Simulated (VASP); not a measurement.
Runs of VASP 6.6.1 on MnO. The structure is that of space group R-3m (No. 166), or close to it. The cells are those of the table. 

```csv
task,potentials or basis,cell,cutoff (eV),gap on the mesh (eV),pressure (GPa)
single point,"VASP PAW PBE potentials, release 64 (Mn_sv, O)","a = 2.749 Å, angles 69.2°, 2 atoms",700,none,-9.9
single point,"VASP PAW PBE potentials, release 64 (Mn_sv, O)","a = 2.685 Å, angles 69.9°, 2 atoms",700,none,(a)
single point,"VASP PAW PBE potentials, release 64 (Mn_sv, O)","a = 2.728 Å, angles 69.5°, 2 atoms",700,none,-5.7
relaxation of shape and atoms at fixed volume,"VASP PAW PBE potentials, release 64 (Mn_pv, O)","relaxed from a = 2.745 Å, angles 69.5°, 2 atoms",600,none,-8.4
```

Alike in all rows: level PBE; no spin polarisation; k mesh 14 × 14 × 14; smearing gaussian 0.05 eV.

Question: Fill in the values left out.

Answer: (a) 4.2.

Caveats: an odd number of electrons without spin polarisation forces a metal; a magnetic or distorted state may lie lower; the run has no spin polarisation; semilocal functionals often make such compounds metallic where correlation or magnetic order opens a gap, which also shifts bond lengths; the cell stands under tension (at least some runs); the cell stands under pressure (at least some runs).

A gap of «none» marks levels without a gap at the run's occupations.

The runs don't all hold the same shells in valence.

Wall times with 2 atoms in the input: PBE single point (3 runs), 50 s to 3.2 min each; PBE cell relaxation, 98 s. They ran on one MPI rank of various AMD EPYC and Intel Xeon processors. Launch command: `mpirun -np 1 vasp_std > vasp.out`. This isn't a like-for-like benchmark. The hosts were shared, so the times are rough.
